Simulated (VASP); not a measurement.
# Be2CdO3 (P6/mmm) in VASP: notebook, part 2 of 2

VASP 6.6.1. The steps go on from the part before.

### 3 Relaxation of cell and atoms, PBE

This run uses another cell than the first one, of 12.16 Å³/atom.

INCAR reads:

```
ALGO = Normal
EDIFF = 1E-7
EDIFFG = -0.08
ENCUT = 600
GGA = PE
GGA_COMPAT = F
IBRION = 2
ISIF = 3
ISMEAR = 0
LASPH = T
LCHARG = F
LREAL = F
LWAVE = F
NELM = 120
NELMIN = 4
NSW = 36
PREC = Accurate
SIGMA = 0.15
```

KPOINTS reads:

```
k-points
0
Gamma
  4 4 2
```

POSCAR reads:

```
Be2CdO3
1.0
    3.6906695400      0.0000000000      0.0000000000
   -1.8453347700      3.1962135800      0.0000000000
    0.0000000000      0.0000000000      6.1872269900
Be Cd O
2 1 3
Direct
    0.3333333300      0.6666666700      0.0000000000
    0.6666666700      0.3333333300      0.0000000000
    0.0000000000      0.0000000000      0.5000000000
    0.3333333300      0.6666666700      0.5000000000
    0.6666666700      0.3333333300      0.5000000000
    0.0000000000      0.0000000000      0.0000000000
```

Potentials or basis: VASP PAW PBE potentials, release 64 (Be, Cd, O).

Run with:

```sh
$ cat potpaw_PBE.64/Be/POTCAR potpaw_PBE.64/Cd/POTCAR potpaw_PBE.64/O/POTCAR > POTCAR
$ mpirun -np 1 vasp_std > vasp.out
```

OUTCAR:

```text
EDIFF = 1E-7
   EDIFFG = -0.08
   ENCUT = 600
   GGA = PE
   IBRION = 2
   ISIF = 3
   ISMEAR = 0
   LASPH = T
   LREAL = F
   NELM = 120
   NELMIN = 4
   NSW = 36
   PREC = Accurate

 ion  position               nearest neighbor table
   1  0.333  0.667  0.000-   6 2.13   2 2.13   2 2.13   6 2.13   6 2.13   2 2.13
   2  0.667  0.333  0.000-   6 2.13   1 2.13   1 2.13   6 2.13   6 2.13   1 2.13
   3  0.000  0.000  0.500-   4 2.13   5 2.13   5 2.13   4 2.13   5 2.13   4 2.13
   4  0.333  0.667  0.500-   3 2.13   3 2.13   3 2.13
   5  0.667  0.333  0.500-   3 2.13   3 2.13   3 2.13
   6  0.000  0.000  0.000-   1 2.13   2 2.13   2 2.13   1 2.13   2 2.13   1 2.13

  LATTYP: Found a hexagonal cell.
 ALAT       =     3.6906695400
 C/A-ratio  =     1.6764510946

  Lattice vectors:

 A1 = (   3.6906695400,   0.0000000000,   0.0000000000)
 A2 = (  -1.8453347700,   3.1962135800,   0.0000000000)
 A3 = (   0.0000000000,   0.0000000000,   6.1872269900)

Analysis of symmetry for initial positions (statically):
=====================================================================
 Subroutine PRICEL returns:
 Original cell was already a primitive cell.

 Routine SETGRP: Setting up the symmetry group for a
 hexagonal supercell.

 Subroutine GETGRP returns: Found 24 space group operations
 (whereof 24 operations were pure point group operations)
 out of a pool of 24 trial point group operations.

The static configuration has the point symmetry D_6h.

Analysis of symmetry for dynamics (positions and initial velocities):
=====================================================================
 Subroutine PRICEL returns:
 Original cell was already a primitive cell.

 Routine SETGRP: Setting up the symmetry group for a
 hexagonal supercell.

 Subroutine GETGRP returns: Found 24 space group operations
 (whereof 24 operations were pure point group operations)
 out of a pool of 24 trial point group operations.

The dynamic configuration has the point symmetry D_6h.

 Subroutine INISYM returns: Found 24 space group operations
 (whereof 24 operations are pure point group operations),
 and found     1 'primitive' translations

----------------------------------------------------------------------------------------

                                     Primitive cell

  volume of cell :      72.9856

  direct lattice vectors                    reciprocal lattice vectors
     3.690669540  0.000000000  0.000000000     0.270953546  0.156435103  0.000000000
    -1.845334770  3.196213580  0.000000000     0.000000000  0.312870206  0.000000000
     0.000000000  0.000000000  6.187226990     0.000000000  0.000000000  0.161623293

  length of vectors
     3.690669540  3.690669541  6.187226990     0.312870206  0.312870206  0.161623293

  position of ions in fractional coordinates (direct lattice)
     0.333333330  0.666666670  0.000000000
     0.666666670  0.333333330  0.000000000
     0.000000000  0.000000000  0.500000000
     0.333333330  0.666666670  0.500000000
     0.666666670  0.333333330  0.500000000
     0.000000000  0.000000000  0.000000000

  ion indices of the primitive-cell ions
   primitive index   ion index
                 1           1
                 2           2
                 3           3
                 4           4
                 5           5
                 6           6

----------------------------------------------------------------------------------------

 KPOINTS: k-points

Automatic generation of k-mesh.
 Grid dimensions read from file:
 generate k-points for:    4    4    2

 Generating k-lattice:

  Cartesian coordinates                     Fractional coordinates (reciprocal lattice)
     0.067738387  0.039108776  0.000000000     0.250000000  0.000000000  0.000000000
     0.000000000  0.078217551  0.000000000     0.000000000  0.250000000  0.000000000
     0.000000000  0.000000000  0.080811646     0.000000000  0.000000000  0.500000000

  Length of vectors
     0.078217551  0.078217551  0.080811646

  Shift w.r.t. Gamma in fractional coordinates (k-lattice)
     0.000000000  0.000000000  0.000000000

 Subroutine IBZKPT returns following result:
 ===========================================

 Found      8 irreducible k-points:

 Following reciprocal coordinates:
            Coordinates               Weight
  0.000000  0.000000  0.000000      1.000000
  0.250000  0.000000  0.000000      6.000000
  0.500000  0.000000  0.000000      3.000000
  0.250000  0.250000  0.000000      6.000000
  0.000000  0.000000  0.500000      1.000000
  0.250000  0.000000  0.500000      6.000000
  0.500000  0.000000  0.500000      3.000000
  0.250000  0.250000  0.500000      6.000000
   k-points           NKPTS =      8   k-points in BZ     NKDIM =      8   number of bands    NBANDS=     21
   number of dos      NEDOS =    301   number of ions     NIONS =      6
   total plane-waves  NPLWV =  45000
   dimension x,y,z NGX =    30 NGY =   30 NGZ =   50
   dimension x,y,z NGXF=    60 NGYF=   60 NGZF=  100
   ions per type =               2   1   3
   NGX,Y,Z   is equivalent  to a cutoff of  13.51, 13.51, 13.43 a.u.
   NGXF,Y,Z  is equivalent  to a cutoff of  27.03, 27.03, 26.87 a.u.
 SYSTEM =  unknown system
   PREC   = accura    normal or accurate (medium, high low for compatibility)
   ISTART =      0    job   : 0-new  1-cont  2-samecut
   ICHARG =      2    charge: 1-file 2-atom 10-const
   ISPIN  =      1    spin polarized calculation?
   LNONCOLLINEAR =      F non collinear calculations
   LSORBIT =      F    spin-orbit coupling
   LASPH  =      T    aspherical Exc in radial PAW
   ENCUT  =  600.0 eV  44.10 Ry    6.64 a.u.   7.37  7.37 12.36*2*pi/ulx,y,z
   NELM   =    120;   NELMIN=  4; NELMDL= -5     # of ELM steps
   EDIFF  = 0.1E-06   stopping-criterion for ELM
   LREAL  =      F    real-space projection
   EDIFFG = -.8E-01   stopping-criterion for IOM
   NSW    =     36    number of steps for IOM
   IBRION =      2    ionic relax: 0-MD 1-quasi-New 2-CG
   NFREE  =      1    steps in history (QN), initial steepest desc. (CG)
   ISIF   =      3    stress and relaxation
   ISYM   =      2    0-nonsym 1-usesym 2-fastsym
   POTIM  = 0.5000    time-step for ionic-motion
   TEBEG  =    0.0;   TEEND  =   0.0 temperature during run
   PSTRESS=    0.0 pullay stress
   NELECT =      34.0000    total number of electrons
   NUPDOWN=      -1.0000    fix difference up-down
   EMIN   =  10.00;   EMAX   =-10.00  energy-range for DOS
   EFERMI =   0.00;   METHOD = LEGACY
   ISMEAR =     0;   SIGMA  =   0.15  broadening in eV -4-tet -1-fermi 0-gaus
   EFERMI_NEDOS =   21; number of points for ismear=-14 and -15
   IALGO  =     38    algorithm
   IMIX   =      4    mixing-type and parameters
     AMIX     =   0.40;   BMIX     =  1.00
     AMIX_MAG =   1.60;   BMIX_MAG =  1.00
  volume/ion in A,a.u.               =      12.16        82.09
  Fermi-wavevector in a.u.,A,eV,Ry     =   1.269079  2.398212 21.913034  1.610563
  Thomas-Fermi vector in A             =   2.402140
   LORBIT       =      0    0 simple, 1 ext, 2 COOP (PROOUT), +10 PAW based schemes
   GGA     = PE    functional components
   LHFCALC =     F    Hartree Fock is set to
   AEXX    =    0.0000 exact exchange contribution
   IVDW    =     0    specifies the selected vdW correction
   LEPSILON=     F    determine dielectric tensor
   LRPA    =     F    only Hartree local field effects (RPA)
 conjugate gradient relaxation of ions
 non-spin polarized calculation
 Gauss-broadening in eV      SIGMA  =   0.15
  energy-cutoff  :      600.00
  volume of cell :       72.99
 maximum number of plane-waves:      2472
 NGX is ok and might be reduce to    30
   NGX = 15   NGY = 15   NGZ = 25

--------------------------------------- Ionic step        1  -------------------------------------------

 number of electron      33.9999993 magnetization

 Free energy of the ion-electron system (eV)
  ---------------------------------------------------
  ext. energy  EPLUGINS =         0.00000000
  ---------------------------------------------------
  free energy    TOTEN  =       -21.04048528 eV

  energy without entropy =      -20.99685125  energy(sigma->0) =      -21.01866826

------------------------ aborting loop because EDIFF is reached ----------------------------------------

  FORCE on cell =-STRESS in cart. coord.  units (eV):
  Direction    XX          YY          ZZ          XY          YZ          ZX
  --------------------------------------------------------------------------------------
  -------------------------------------------------------------------------------------
  Total        8.9921871      8.9921871     -2.2927511      0.0000000     -0.0000000      0.0000000
  in kB      197.3962569    197.3962571    -50.3304128      0.0000000     -0.0000000      0.0000000
  external PRESSURE =     114.8207004 kB  Pullay stress =       0.0000000 kB
[... 701 lines left out ...]
     20       7.5111      0.00000
     21      11.0471      0.00000

[... ionic steps 4 to 20 ...]

--------------------------------------- Ionic step       21  -------------------------------------------

 number of electron      34.0000055 magnetization

------------------------ aborting loop because EDIFF is reached ----------------------------------------
[... 75 lines left out ...]
--------------------------------------- Ionic step       23  -------------------------------------------

 number of electron      33.9999982 magnetization

 Free energy of the ion-electron system (eV)
  ---------------------------------------------------
  ext. energy  EPLUGINS =         0.00000000
  ---------------------------------------------------
  free energy    TOTEN  =       -25.87670253 eV

  energy without entropy =      -25.86443631  energy(sigma->0) =      -25.87056942

 E-fermi :   2.5541     XC(G=0): -10.2497

 val. band max:        2.4418230626   @ k =   0.5000   0.0000   0.5000
 cond. band min:       3.2685892151   @ k =   0.2500   0.0000   0.0000
 fundamental gap:      0.8267661524
 Fermi energy:         2.5540819850
[... 223 lines left out ...]
  FREE ENERGIE OF THE ION-ELECTRON SYSTEM (eV)
  ---------------------------------------------------
  free  energy   TOTEN  =       -25.8767025308 eV

  energy  without entropy=      -25.8644363085  energy(sigma->0) =      -25.87056942

 reached required accuracy - stopping structural energy minimisation
```

It took 9.6 min on 1 thread of Intel Xeon 8259CL, shared host; peak memory 0.23 GiB.

What came out:

* Free energy: -25.8767 eV
* Relaxed volume: 11.68 Å³/atom
* Relaxed cell: a = 4.739 Å, b = 4.739 Å, c = 3.604 Å, α = 90.00°, β = 90.00°, γ = 120.00°
* Space group after relaxing (to 0.1 Å): P6/mmm (No. 191)
* Pressure after relaxing: -0.1 GPa
* Band gap on the k mesh: zero (bands 17 and 18 overlap by 0.42 eV)

Final structure:
```yaml
crystal:
  lattice:
    - [4.73922, 0.00000, 0.00000]
    - [-2.36961, 4.10429, 0.00000]
    - [0.00000, 0.00000, 3.60385]
  atoms:
    - { symbol: Be, position: [0.33333, 0.66667, 0.00000] }
    - { symbol: Be, position: [0.66667, 0.33333, 0.00000] }
    - { symbol: Cd, position: [0.00000, 0.00000, 0.50000] }
    - { symbol: O, position: [0.33333, 0.66667, 0.50000] }
    - { symbol: O, position: [0.66667, 0.33333, 0.50000] }
    - { symbol: O, position: [0.00000, 0.00000, 0.00000] }
```

Caveat: the k points lie up to 0.87 Å⁻¹ apart in the final cell; semilocal functionals underestimate gaps, so a narrow gap can read as zero; a cell axis changed by over 15 % at a fixed basis, so the end point is rough.
